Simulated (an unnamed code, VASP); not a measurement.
## CoO in VASP and in the unnamed code

INCAR

```
  PREC = Accurate
  ENCUT = 600
  EDIFF = 1E-6
  ISMEAR = 0
  SIGMA = 0.1
  LREAL = False
  LASPH = True
  NELM = 150
  ALGO = Normal
  ISIF = 3
  LWAVE = False
  LCHARG = False
  ISPIN = 2
  MAGMOM = 3 0
  LORBIT = 11
  LMAXMIX = 4
  GGA = PE
  IBRION = 2
  NSW = 80
  EDIFFG = -0.01
```

The input KPOINTS:

```
regular mesh
0
Gamma
  16 16 16
```

File POSCAR:

```
CoO
1.0
    0.0000000000      2.2499728228      2.2499728228
    2.2499728228      0.0000000000      2.2499728228
    2.2499728228      2.2499728228      0.0000000000
Co O
1 1
Direct
    0.0000000000      0.0000000000      0.0000000000
    0.2500000000      0.2500000000      0.2500000000
```

Input for the unnamed code:

```yaml
crystal:
  lattice:
    - [0.0, 2.2499728228, 2.2499728228]
    - [2.2499728228, 0.0, 2.2499728228]
    - [2.2499728228, 2.2499728228, 0.0]
  atoms:
    - { symbol: Co, position: [0.0, 0.0, 0.0], spin: 3.0 }
    - { symbol: O, position: [0.25, 0.25, 0.25] }
basis:
  ecutwfc: 420
kpoints:
  mp_grid: { grid: [16, 16, 16] }
hamiltonian:
  xc: pbe
scf:
  occupations: { method: gaussian, width: 0.1 }
  lower_state_search: "off"
output:
  forces: true
  stress: true
  eigenvalues: true
  populations: true
magnetization:
  spin_polarized: true
relax:
  adjacent_minimum: "off"
  f_tol: 0.01
  max_steps: 60
  cell: { stress_tol: 0.05 }
```

Alike in both runs: task relaxation of cell and atoms; functional PBE; k mesh 16 × 16 × 16; occupations gaussian, width 0.1 eV; collinear spin.

|  | VASP | unnamed code |
| --- | --- | --- |
| version | VASP 6.6.1 | unnamed code |
| potentials or method | VASP PAW PBE potentials, release 64 (Co, O) | scalar-relativistic, plane waves, PAW |
| plane-wave cutoff (eV) | 600 | 420 |
| valence electrons in the cell | 15 | 23 |

```tsv
	VASP	unnamed code	unnamed code less VASP
gap on the k mesh at the Fermi level, each at its own relaxed structure (eV)	none	none	-
net moment per atom (μB)	1.37	1.38	+0.013
size of the moment on the site where the two differ most (μB)	2.36	2.23	-0.135
relaxed volume (Å³/atom)	11.36	11.39	+0.026
relaxed length of the cell vector where the two differ most in proportion (Å)	3.180	3.182	+0.0024
```

Site moments also hang on the region over which each program counts them. A gap of «none» marks a metal or a gap that the smearing closes. VASP's potentials hold 15 valence electrons a cell and the unnamed code's 23, so a difference there can come from the potentials and not from the codes.

Cost of the runs:

- unnamed code: 34 s of wall time on 1 thread of an Arm Neoverse V1, started by `dft run input.yaml --threads 1 --pin off --max-ram 2560MiB --backend cpu --events-out ev --progress --plain --runs-dir out`.

Each time is that of a single run on a host shared with other jobs, which can slow it. The unnamed code's time covers its whole relaxation, of 2 steps. The unnamed code was a development build.
